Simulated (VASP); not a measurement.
# BP (F-43m) in VASP: relaxation of cell and atoms with PBE

Aim: the relaxation of cell and atoms of BP with PBE.

Everything below comes from runs of VASP 6.6.1. Logs are shortened: lines on timing, memory, paths and dates and some standing lists are left out, and cuts for length are marked.

### Step 1. The cell of the first run

It takes space group F-43m (No. 216, cubic). The conventional cell has a = 4.548 Å, b = 4.548 Å, c = 4.548 Å, α = 90.00°, β = 90.00°, γ = 90.00°. B (site symmetry -43m) has 4 P at 1.97 Å within 2.6 Å. Within 2.6 Å of P (site symmetry -43m) lie 4 B at 1.97 Å.

### Step 2. Relaxation of cell and atoms, PBE

Contents of INCAR:

```
PREC = Accurate
ENCUT = 500
EDIFF = 1E-7
ISMEAR = 0
SIGMA = 0.01
LREAL = F
LASPH = T
NELM = 120
ALGO = Normal
ISIF = 3
LWAVE = F
LCHARG = F
GGA = PE
IBRION = 2
NSW = 80
EDIFFG = -0.001
GGA_COMPAT = F
NELMIN = 4
```

Contents of KPOINTS:

```
Automatic mesh
0
Gamma
  12 12 12
```

Contents of POSCAR:

```
BP
1.0
    0.0000000000      2.2741519252      2.2741519252
    2.2741519252      0.0000000000      2.2741519252
    2.2741519252      2.2741519252      0.0000000000
B P
1 1
Direct
    0.0000000000      0.0000000000      0.0000000000
    0.2500000000      0.2500000000      0.2500000000
```

Potentials or basis: VASP PAW PBE potentials, release 64 (B, P).

The run is started by

```console
$ cat potpaw_PBE.64/B/POTCAR potpaw_PBE.64/P/POTCAR > POTCAR
$ mpirun -np 1 vasp_std > vasp.out
```

OUTCAR:

```text
PREC = Accurate
   ENCUT = 500
   EDIFF = 1E-7
   ISMEAR = 0
   LREAL = F
   LASPH = T
   NELM = 120
   ISIF = 3
   GGA = PE
   IBRION = 2
   NSW = 80
   EDIFFG = -0.001
   NELMIN = 4

 ion  position               nearest neighbor table
   1  0.000  0.000  0.000-   2 1.97   2 1.97   2 1.97   2 1.97
   2  0.250  0.250  0.250-   1 1.97   1 1.97   1 1.97   1 1.97

  LATTYP: Found a face centered cubic cell.
 ALAT       =     4.5483038504

  Lattice vectors:

 A1 = (   0.0000000000,   2.2741519252,   2.2741519252)
 A2 = (   2.2741519252,   0.0000000000,   2.2741519252)
 A3 = (   2.2741519252,   2.2741519252,   0.0000000000)

Analysis of symmetry for initial positions (statically):
=====================================================================
 Subroutine PRICEL returns:
 Original cell was already a primitive cell.

 Routine SETGRP: Setting up the symmetry group for a
 face centered cubic supercell.

 Subroutine GETGRP returns: Found 24 space group operations
 (whereof 24 operations were pure point group operations)
 out of a pool of 48 trial point group operations.

The static configuration has the point symmetry T_d .

Analysis of symmetry for dynamics (positions and initial velocities):
=====================================================================
 Subroutine PRICEL returns:
 Original cell was already a primitive cell.

 Routine SETGRP: Setting up the symmetry group for a
 face centered cubic supercell.

 Subroutine GETGRP returns: Found 24 space group operations
 (whereof 24 operations were pure point group operations)
 out of a pool of 48 trial point group operations.

The dynamic configuration has the point symmetry T_d .

 Subroutine INISYM returns: Found 24 space group operations
 (whereof 24 operations are pure point group operations),
 and found     1 'primitive' translations

----------------------------------------------------------------------------------------

                                     Primitive cell

  volume of cell :      23.5228

  direct lattice vectors                    reciprocal lattice vectors
     0.000000000  2.274151925  2.274151925    -0.219862180  0.219862180  0.219862180
     2.274151925  0.000000000  2.274151925     0.219862180 -0.219862180  0.219862180
     2.274151925  2.274151925  0.000000000     0.219862180  0.219862180 -0.219862180

  length of vectors
     3.216136496  3.216136496  3.216136496     0.380812466  0.380812466  0.380812466
[... 90 lines left out ...]
   TEBEG  =    0.0;   TEEND  =   0.0 temperature during run
   PSTRESS=    0.0 pullay stress
   NELECT =       8.0000    total number of electrons
   NUPDOWN=      -1.0000    fix difference up-down
   EMIN   =  10.00;   EMAX   =-10.00  energy-range for DOS
   EFERMI =   0.00;   METHOD = LEGACY
   ISMEAR =     0;   SIGMA  =   0.01  broadening in eV -4-tet -1-fermi 0-gaus
   EFERMI_NEDOS =   21; number of points for ismear=-14 and -15
   IALGO  =     38    algorithm
   IMIX   =      4    mixing-type and parameters
     AMIX     =   0.40;   BMIX     =  1.00
     AMIX_MAG =   1.60;   BMIX_MAG =  1.00
  volume/ion in A,a.u.               =      11.76        79.37
  Fermi-wavevector in a.u.,A,eV,Ry     =   1.142726  2.159439 17.766789  1.305822
  Thomas-Fermi vector in A             =   2.279423
   LORBIT       =      0    0 simple, 1 ext, 2 COOP (PROOUT), +10 PAW based schemes
   GGA     = PE    functional components
   LHFCALC =     F    Hartree Fock is set to
   AEXX    =    0.0000 exact exchange contribution
   IVDW    =     0    specifies the selected vdW correction
   LEPSILON=     F    determine dielectric tensor
   LRPA    =     F    only Hartree local field effects (RPA)
 conjugate gradient relaxation of ions
 non-spin polarized calculation
 Gauss-broadening in eV      SIGMA  =   0.01
  energy-cutoff  :      500.00
  volume of cell :       23.52
 maximum number of plane-waves:       612
   NGX = 11   NGY = 11   NGZ = 11

--------------------------------------- Ionic step        1  -------------------------------------------

 number of electron       8.0000000 magnetization

 Free energy of the ion-electron system (eV)
  ---------------------------------------------------
  ext. energy  EPLUGINS =         0.00000000
  ---------------------------------------------------
  free energy    TOTEN  =       -12.93083850 eV

  energy without entropy =      -12.93083850  energy(sigma->0) =      -12.93083850

------------------------ aborting loop because EDIFF is reached ----------------------------------------

  FORCE on cell =-STRESS in cart. coord.  units (eV):
  Direction    XX          YY          ZZ          XY          YZ          ZX
  --------------------------------------------------------------------------------------
  -------------------------------------------------------------------------------------
  Total       -0.0303618     -0.0303618     -0.0303618     -0.0000000     -0.0000000      0.0000000
  in kB       -2.0679925     -2.0679925     -2.0679925     -0.0000000     -0.0000000      0.0000000
  external PRESSURE =      -2.0679925 kB  Pullay stress =       0.0000000 kB
[... 59 lines left out ...]
--------------------------------------- Ionic step        3  -------------------------------------------

 number of electron       8.0000000 magnetization

 Free energy of the ion-electron system (eV)
  ---------------------------------------------------
  ext. energy  EPLUGINS =         0.00000000
  ---------------------------------------------------
  free energy    TOTEN  =       -12.93085894 eV

  energy without entropy =      -12.93085894  energy(sigma->0) =      -12.93085894

 E-fermi :   7.4180     XC(G=0): -10.8837

 val. band max:        7.3679919548   @ k =   0.0000   0.0000   0.0000
 cond. band min:       8.6111873573   @ k =   0.4167   0.4167   0.0000
 fundamental gap:      1.2431954025
 Fermi energy:         7.4179873507

 k-point     1 :       0.0000    0.0000    0.0000
  band No.  band energies     occupation
      1      -8.0436      2.00000
      2       7.3680      2.00000
      3       7.3680      2.00000
      4       7.3680      2.00000
      5      10.7608      0.00000
      6      10.7608      0.00000
      7      10.7608      0.00000
      8      14.6590      0.00000
[... 243 lines left out ...]
 k-point    24 :      -0.4167    0.1667    0.0000
  band No.  band energies     occupation
      1      -4.4146      2.00000
      2      -1.1729      2.00000
      3       3.4786      2.00000
      4       5.0632      2.00000
      5      10.9160      0.00000
      6      13.4777      0.00000
      7      13.6419      0.00000
      8      17.7370      0.00000

 [... further k-points ...]
[... 5 lines left out ...]
  --------------------------------------------------------------------------------------
  -------------------------------------------------------------------------------------
  Total        0.0012366      0.0012366      0.0012366      0.0000000     -0.0000000      0.0000000
  in kB        0.0843378      0.0843378      0.0843378      0.0000000     -0.0000000      0.0000000
  external PRESSURE =       0.0843378 kB  Pullay stress =       0.0000000 kB
[... 17 lines left out ...]
  FREE ENERGIE OF THE ION-ELECTRON SYSTEM (eV)
  ---------------------------------------------------
  free  energy   TOTEN  =       -12.9308589395 eV

  energy  without entropy=      -12.9308589395  energy(sigma->0) =      -12.93085894

 reached required accuracy - stopping structural energy minimisation
```

Wall time 21 s (1 thread of Intel Xeon 8481C, shared host); peak memory 0.14 GiB.

Results:

```yaml
Free_energy: -12.9309 eV
Relaxed_volume: 11.75 Å³/atom
Relaxed_cell: a = 3.215 Å, b = 3.215 Å, c = 3.215 Å, α = 60.00°, β = 60.00°, γ = 60.00°
Space_group_after_relaxing_to_0.1_Å: F-43m (No. 216)
Energy_gained_by_relaxing: 0.0 meV/atom
Ionic_steps: 3
Pressure_after_relaxing: 0.0 GPa
Band_gap_on_the_k_mesh: 1.24 eV (least direct gap 3.39 eV)
```

Final structure:
```
CELL_PARAMETERS angstrom
0.00000 2.27315 2.27315
2.27315 0.00000 2.27315
2.27315 2.27315 0.00000
ATOMIC_POSITIONS crystal
B 0.00000 0.00000 0.00000
P 0.25000 0.25000 0.25000
```
